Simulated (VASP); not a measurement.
# InGa14As16 (a cell with a defect) in VASP: a series of runs

The runs below take InGa14As16 (a cell with a defect) through single point, with HSE06, PBE.

Everything below comes from runs of VASP 6.6.1. Logs are shortened: lines on timing, memory, paths and dates and some standing lists are left out, and cuts for length are marked.

### Step 1. The cell of the first run

The cell holds a defect, 31 atoms: a = 9.812 Å, b = 9.812 Å, c = 9.812 Å, α = 109.47°, β = 109.47°, γ = 109.47°.

### Step 2. Single point, HSE06

POSCAR reads:

```
InGa14As16
1.0
   -5.6649742000      5.6649742000     -5.6649742000
    5.6649742000      5.6649742000      5.6649742000
    5.6649742000     -5.6649742000     -5.6649742000
In Ga As
1 14 16
Direct
    0.0478222900      0.0478235900      0.1743054700
    0.0064926800      0.2395511800      0.7407779900
    0.0045189800      0.4892271200      0.5111503400
    0.0070461500      0.7384995300      0.2665507300
    0.2395626800      0.0064776600      0.7407772300
    0.2634821400      0.5177273600      0.2558933800
    0.2476290500      0.7562283300     -0.0039581000
    0.4892355000      0.0045118900      0.5111547100
    0.5177354700      0.2634711800      0.2558931400
    0.5002227500      0.5002136500     -0.0141170100
    0.5042883500      0.7391141200      0.7563562000
    0.7385000400      0.0070310700      0.2665492500
    0.7562369800      0.2476238400     -0.0039574000
    0.7391247200      0.5042780800      0.7563583300
    0.7650501100      0.7650405300      0.5060911600
    0.0011012600      0.0010899900      0.7759190900
    0.0156944400      0.2390136000      0.4912579300
    0.0038533300      0.4880749100      0.2587907600
   -0.0001169700      0.7408860000      0.0149119400
    0.2390272200      0.0156927100      0.4912667800
    0.2552343600      0.2552260000      0.1416245000
    0.2516909900      0.5093030900     -0.0055475900
    0.2542394900      0.7587979100      0.7490531000
    0.4880784000      0.0038421600      0.2587911300
    0.5093107000      0.2516809000     -0.0055473100
    0.4669780800      0.4669677000      0.7154459100
    0.5112252900      0.7616392000      0.5127957800
    0.7408866300     -0.0001246400      0.0149121300
    0.7588111200      0.2542299800      0.7490536100
    0.7616474800      0.5112153600      0.5127962300
    0.7471335800      0.7471241300      0.2449892200
```

INCAR.step1 reads:

```
SYSTEM = InGa14As16
  PREC = Accurate
  ENCUT = 400
  EDIFF = 1E-5
  ISMEAR = -1
  SIGMA = 0.01
  LREAL = Auto
  LASPH = .True.
  NELM = 120
  ALGO = Normal
  ISIF = 2
  LWAVE = .True.
  GGA = PE
  NELECT = 278.0
  NBANDS = 158
  GGA_COMPAT = .False.
```

INCAR.step2 reads:

```
SYSTEM = InGa14As16
  PREC = Accurate
  ENCUT = 400
  EDIFF = 1E-6
  ISMEAR = -1
  SIGMA = 0.01
  LREAL = Auto
  LASPH = .True.
  NELM = 120
  ALGO = Normal
  ISIF = 2
  LWAVE = .False.
  LCHARG = .True.
  GGA = PE
  LHFCALC = .True.
  HFSCREEN = 0.2079
  PRECFOCK = Fast
  LELF = .True.
  LVHAR = .True.
  ISTART = 1
  NELECT = 278.0
  NBANDS = 158
  GGA_COMPAT = .False.
```

KPOINTS reads:

```
Automatic mesh
0
Gamma
  1 1 1
  0.25 0.25 0.25
```

Potentials or basis: VASP PAW PBE potentials, release 64 (In_d, Ga_d, As).

On the command line:

```sh
> cat potpaw_PBE.64/In_d/POTCAR potpaw_PBE.64/Ga_d/POTCAR potpaw_PBE.64/As/POTCAR > POTCAR
> cp INCAR.step1 INCAR
> mpirun -np 1 vasp_std > vasp.out
> cp INCAR.step2 INCAR
> mpirun -np 1 vasp_std > vasp.out
```

OUTCAR:

```text
SYSTEM = InGa14As16
   PREC = Accurate
   ENCUT = 400
   EDIFF = 1E-6
   ISMEAR = -1
   LREAL = Auto
   LASPH = .True.
   NELM = 120
   ISIF = 2
   GGA = PE
   LHFCALC = .True.
   HFSCREEN = 0.2079
   PRECFOCK = Fast
   ISTART = 1
   NELECT = 278.0

 ion  position               nearest neighbor table
   1  0.048  0.048  0.174-  21 2.55  28 2.68  19 2.68  17 3.23  20 3.23  12 3.38   4 3.38
   2  0.006  0.240  0.741-  16 2.46  17 2.48  29 2.51  22 2.52
   3  0.005  0.489  0.511-  17 2.44  30 2.47  18 2.47  23 2.49
   4  0.007  0.738  0.267-  18 2.42  20 2.44  19 2.45  31 2.52   1 3.38
   5  0.240  0.006  0.741-  16 2.46  20 2.48  23 2.51  25 2.52
   6  0.263  0.518  0.256-  21 2.40  27 2.45  18 2.48  22 2.50
   7  0.248  0.756  0.996-  22 2.43  23 2.45  19 2.46  24 2.46
   8  0.489  0.005  0.511-  20 2.44  27 2.47  24 2.47  29 2.49
   9  0.518  0.263  0.256-  21 2.40  30 2.45  24 2.48  25 2.50
  10  0.500  0.500  0.986-  26 2.46  31 2.47  22 2.50  25 2.50
  11  0.504  0.739  0.756-  26 2.44  28 2.48  27 2.49  23 2.50
  12  0.739  0.007  0.267-  24 2.42  17 2.44  28 2.45  31 2.52   1 3.38
  13  0.756  0.248  0.996-  25 2.43  29 2.45  28 2.46  18 2.46
  14  0.739  0.504  0.756-  26 2.44  19 2.48  30 2.49  29 2.50
  15  0.765  0.765  0.506-  16 2.45  31 2.45  27 2.50  30 2.50
  16  0.001  0.001  0.776-  15 2.45   2 2.46   5 2.46
  17  0.016  0.239  0.491-   3 2.44  12 2.44   2 2.48   1 3.23
  18  0.004  0.488  0.259-   4 2.42  13 2.46   3 2.47   6 2.48
  19  1.000  0.741  0.015-   4 2.45   7 2.46  14 2.48   1 2.68
  20  0.239  0.016  0.491-   8 2.44   4 2.44   5 2.48   1 3.23
  21  0.255  0.255  0.142-   6 2.40   9 2.40   1 2.55
  22  0.252  0.509  0.994-   7 2.43  10 2.50   6 2.50   2 2.52
  23  0.254  0.759  0.749-   7 2.45   3 2.49  11 2.50   5 2.51
  24  0.488  0.004  0.259-  12 2.42   7 2.46   8 2.47   9 2.48
  25  0.509  0.252  0.994-  13 2.43  10 2.50   9 2.50   5 2.52
  26  0.467  0.467  0.715-  14 2.44  11 2.44  10 2.46
  27  0.511  0.762  0.513-   6 2.45   8 2.47  11 2.49  15 2.50
  28  0.741  1.000  0.015-  12 2.45  13 2.46  11 2.48   1 2.68
  29  0.759  0.254  0.749-  13 2.45   8 2.49  14 2.50   2 2.51
  30  0.762  0.511  0.513-   9 2.45   3 2.47  14 2.49  15 2.50
  31  0.747  0.747  0.245-  15 2.45  10 2.47  12 2.52   4 2.52

  LATTYP: Found a body centered cubic cell.
 ALAT       =    11.3299484000

  Lattice vectors:

 A1 = (  -5.6649742000,   5.6649742000,  -5.6649742000)
 A2 = (   5.6649742000,   5.6649742000,   5.6649742000)
 A3 = (   5.6649742000,  -5.6649742000,  -5.6649742000)

Analysis of symmetry for initial positions (statically):
[... 174 lines left out ...]
   ISMEAR =    -1;   SIGMA  =   0.01  broadening in eV -4-tet -1-fermi 0-gaus
   EFERMI_NEDOS =   21; number of points for ismear=-14 and -15
   IALGO  =     38    algorithm
   IMIX   =      1    mixing-type and parameters
     AMIX     =   0.40;   BMIX     =  1.00
     AMIX_MAG =   1.60;   BMIX_MAG =  1.00
  volume/ion in A,a.u.               =      23.46       158.30
  Fermi-wavevector in a.u.,A,eV,Ry     =   1.188152  2.245281 19.207400  1.411704
  Thomas-Fermi vector in A             =   2.324287
   LORBIT       =      0    0 simple, 1 ext, 2 COOP (PROOUT), +10 PAW based schemes
   GGA     = PE    functional components
   LHFCALC =     T    Hartree Fock is set to
   PRECFOCK=fast      Normal, Fast or Accurate (Low or Medium for compatibility)
   ENCUT4O =  -1.0   cutoff for four orbital integrals eV
   NKREDX  =     1    reduce k-point grid by
   NKREDY  =     1    reduce k-point grid by
   NKREDZ  =     1    reduce k-point grid by
   AEXX    =    0.2500 exact exchange contribution
   HFSCREEN=    0.2079 screening length (either q_TF or 0.3 A-1)
   HFSCREENC=   0.2079 screening length for correlation (either q_TF or 0.3 A-1)
   ENCUTFOCK=  -1.0 apply spherical cutoff to Coloumb kernel
   IVDW    =     0    specifies the selected vdW correction
   LEPSILON=     F    determine dielectric tensor
   LRPA    =     F    only Hartree local field effects (RPA)
 non-spin polarized calculation
  energy-cutoff  :      400.00
  volume of cell :      727.20
 maximum number of plane-waves:     13172
 NGX is ok and might be reduce to    64
  NGX = 36; NGY = 36; NGZ = 36

 number of electron     278.0000018 magnetization

 Free energy of the ion-electron system (eV)
  ---------------------------------------------------
  ext. energy  EPLUGINS =         0.00000000
  ---------------------------------------------------
  free energy    TOTEN  =      -135.56976486 eV

  energy without entropy =     -135.56976486  energy(sigma->0) =     -135.56976486

 E-fermi :   3.8367     XC(G=0):  -7.9407

 val. band max:        3.5199082390   @ k =   0.2500   0.2500   0.2500
 cond. band min:       4.8753341852   @ k =   0.2500   0.2500   0.2500
 fundamental gap:      1.3554259462
 Fermi energy:         3.8367247651

 k-point     1 :       0.2500    0.2500    0.2500
  band No.  band energies     occupation
      1     -14.1451      2.00000
      2     -14.1415      2.00000
      3     -14.1362      2.00000
      4     -14.1351      2.00000
      5     -14.1289      2.00000
      6     -14.1277      2.00000
[... 143 lines left out ...]
    150       6.3396      0.00000
    151       6.3528      0.00000
 [bands above 151 left out]

------------------------ aborting loop because EDIFF is reached ----------------------------------------

  FORCE on cell =-STRESS in cart. coord.  units (eV):
  Direction    XX          YY          ZZ          XY          YZ          ZX
  --------------------------------------------------------------------------------------
  -------------------------------------------------------------------------------------
  Total       24.2771237     30.5835311     24.2797615      0.0752468     -0.0772780      2.2526368
  in kB       53.4877111     67.3820794     53.4935227      0.1657849     -0.1702600      4.9630420
  external PRESSURE =      58.1211044 kB  Pullay stress =       0.0000000 kB

 VOLUME and BASIS-vectors are now :
 -----------------------------------------------------------------------------
  energy-cutoff  :      400.00
  volume of cell :      727.20
      direct lattice vectors                 reciprocal lattice vectors
    -5.664974200  5.664974200 -5.664974200     0.000000000  0.088261655 -0.088261655
     5.664974200  5.664974200  5.664974200     0.088261655  0.088261655  0.000000000
     5.664974200 -5.664974200 -5.664974200     0.088261655  0.000000000 -0.088261655

 POSITION                                       TOTAL-FORCE (eV/Angst)
 -----------------------------------------------------------------------------------
      0.98744     -0.44560     -0.98743        -0.113512      0.112911      0.113361
      5.51676     -2.80266     -2.87622        -0.015266     -0.020502     -0.031998
      5.64151     -0.09859     -0.14979        -0.017759      0.021520      0.011023
      5.65367      2.71349      2.63366        -0.006111      0.039988      0.014959
      2.87606     -2.80267     -5.51690         0.032252     -0.020442      0.015161
      2.88992      2.97590     -0.00934        -0.092854     -0.010058     -0.015132
[... 23 lines left out ...]
      1.48629      4.30576     -4.32367        -0.047914     -0.033990      0.024375
      1.38780      7.07707     -1.38791         0.005928     -0.005581     -0.005711
 -----------------------------------------------------------------------------------
    total drift:                                0.019429      0.009094     -0.020125

  FREE ENERGIE OF THE ION-ELECTRON SYSTEM (eV)
  ---------------------------------------------------
  free  energy   TOTEN  =      -135.5697648592 eV

  energy  without entropy=     -135.5697648592  energy(sigma->0) =     -135.56976486
```

It took 69 min on 1 thread of Intel Xeon 8259CL, shared host; peak memory 0.85 GiB.

Results:

```yaml
Free_energy: -135.5698 eV
Largest_force: 0.345 eV/Å
```

Forces in eV/Å, atoms in the order of the input:
```
In  -0.114  0.113  0.113
Ga  -0.015 -0.021 -0.032
Ga  -0.018  0.022  0.011
Ga  -0.006  0.040  0.015
Ga   0.032 -0.020  0.015
Ga  -0.093 -0.010 -0.015
Ga  -0.010 -0.018 -0.021
Ga  -0.011  0.022  0.018
Ga   0.015 -0.010  0.093
Ga  -0.010 -0.018  0.009
Ga  -0.009 -0.013  0.005
Ga  -0.015  0.040  0.006
Ga   0.021 -0.018  0.010
Ga  -0.005 -0.013  0.009
Ga   0.039  0.006 -0.038
As  -0.233  0.103  0.233
As   0.136 -0.143  0.169
As   0.028  0.048  0.022
As   0.088  0.006 -0.025
As  -0.168 -0.143 -0.135
As   0.219 -0.141 -0.219
As   0.027  0.039  0.004
As  -0.023 -0.041 -0.018
As  -0.022  0.049 -0.029
As  -0.004  0.039 -0.027
As   0.174  0.189 -0.175
As  -0.024 -0.034  0.048
As   0.025  0.006 -0.088
As   0.018 -0.042  0.023
As  -0.048 -0.034  0.024
As   0.006 -0.006 -0.006
```

Caveat: the k points lie up to 0.78 Å⁻¹ apart; the cell carries a net charge on a neutralising background, which shifts energy and pressure; the cell is charged against a uniform background, so pressure and absolute levels hang on convention; the PAW data sets were made with another functional, which shifts forces and pressure a little; spin-orbit coupling is left out, which moves the levels of the heavy elements.

### Step 3. Single point, PBE

INCAR reads:

```
SYSTEM = InGa14As16
ALGO     = Normal         ! electronic algorithm
EDIFF    = 1E-6           ! SCF threshold, eV
ENCUT    = 400            ! plane-wave cutoff, eV
GGA      = PE             ! functional
GGA_COMPAT= .False.      
ISIF     = 2              ! what is computed and relaxed
ISMEAR   = -1             ! smearing method
LASPH    = .True.         ! aspherical terms in the spheres
LCHARG   = .False.        ! write CHGCAR
LREAL    = Auto         
LWAVE    = .False.        ! write WAVECAR
NBANDS   = 158            ! bands
NELECT   = 278.0        
NELM     = 120            ! most SCF steps
PREC     = Accurate       ! precision mode
SIGMA    = 0.01           ! smearing width, eV
```

KPOINTS is that of step 2.

POSCAR reads:

```
InGa14As16
1.0
   -5.6649742000      5.6649742000     -5.6649742000
    5.6649742000      5.6649742000      5.6649742000
    5.6649742000     -5.6649742000     -5.6649742000
In Ga As
1 14 16
Direct
    0.0159494991      0.0157087492      0.0157511466
   -0.0024883910      0.2517481204      0.7347786984
   -0.0030398662      0.4867771052      0.4994839279
    0.0134204904      0.7565117936      0.2647266137
    0.2524246930     -0.0029675537      0.7350546993
    0.2538629695      0.4907709117      0.2494144741
    0.2519601772      0.7476042735     -0.0003640896
    0.4871396258     -0.0033564721      0.4995920864
    0.4912922103      0.2534109209      0.2493784803
    0.5031896082      0.5029895337     -0.0108905516
    0.4994766777      0.7376914806      0.7504212216
    0.7568714933      0.0126855927      0.2647067434
    0.7478897781      0.2513418394     -0.0004203321
    0.7383735021      0.4990483180      0.7508527819
    0.7497561547      0.7491766632      0.4971860133
    0.0033031053      0.0027993318      0.7395426300
    0.0262855561      0.2500517153      0.4976346262
    0.0024080687      0.4976242687      0.2521610636
   -0.0000965946      0.7374748999      0.0019782089
    0.2504886084      0.0259489542      0.4978174267
    0.2691535681      0.2686544348      0.2998726438
    0.2515410708      0.4966100047     -0.0021913137
    0.2483617728      0.7468348557      0.7466775889
    0.4981475058      0.0019872138      0.2522309708
    0.4971116227      0.2512548621     -0.0021443773
    0.4720710143      0.4714751366      0.7215475503
    0.5007151451      0.7511189734      0.5013092124
    0.7376380347     -0.0007274306      0.0019072842
    0.7474247405      0.2478017667      0.7467171815
    0.7515138295      0.5001827350      0.5015019538
    0.7517013757      0.7511378064      0.2480055418
```

Potentials or basis: VASP PAW PBE potentials, release 64 (In_d, Ga_d, As).

On the command line:

```sh
> cat potpaw_PBE.64/In_d/POTCAR potpaw_PBE.64/Ga_d/POTCAR potpaw_PBE.64/As/POTCAR > POTCAR
> mpirun -np 1 vasp_std > vasp.out
```

It took 3.6 min on 1 thread of Intel Xeon 8259CL, shared host; peak memory 0.61 GiB.

Results (log left out):

```yaml
Free_energy: -111.8577 eV
Largest_force: 0.031 eV/Å
```

Forces on the atoms (eV/Å):
```
In   0.004 -0.003 -0.009
Ga   0.007 -0.010  0.003
Ga   0.005  0.012 -0.003
Ga  -0.008 -0.016 -0.004
Ga  -0.004 -0.009  0.003
Ga  -0.001  0.006 -0.001
Ga  -0.012 -0.010 -0.005
Ga  -0.003  0.017 -0.007
Ga   0.002  0.004  0.001
Ga   0.002  0.008 -0.015
Ga   0.003 -0.003  0.004
Ga   0.009 -0.009  0.009
Ga   0.005 -0.002  0.010
Ga  -0.011  0.001  0.000
Ga  -0.002  0.011  0.006
As  -0.003 -0.015 -0.002
As  -0.025  0.013 -0.012
As   0.004  0.001 -0.008
As   0.016  0.007  0.005
As   0.015  0.008  0.024
As   0.018 -0.013 -0.020
As   0.006  0.006  0.011
As  -0.006  0.001  0.008
As   0.010 -0.002 -0.002
As  -0.005  0.010  0.000
As  -0.015 -0.016  0.020
As   0.004 -0.008  0.002
As  -0.010  0.010 -0.015
As  -0.003  0.004  0.005
As  -0.003 -0.006 -0.005
As   0.001  0.005 -0.002
```

Levels at points of the mesh, in eV from the Fermi level:
```tsv
k point	band 135	band 136	band 137	band 138	band 139	band 140	band 141	band 142	band 143	band 144
(0.25, 0.25, 0.25)	-0.77	-0.75	-0.36	-0.36	-0.27	1.20	1.21	1.29	1.55	1.69
```

Caveat: the k points lie up to 0.78 Å⁻¹ apart; the cell carries a net charge on a neutralising background, which shifts energy and pressure; the cell is charged against a uniform background, so pressure and absolute levels hang on convention; spin-orbit coupling is left out, which moves the levels of the heavy elements.

[end of part 1 of 2]
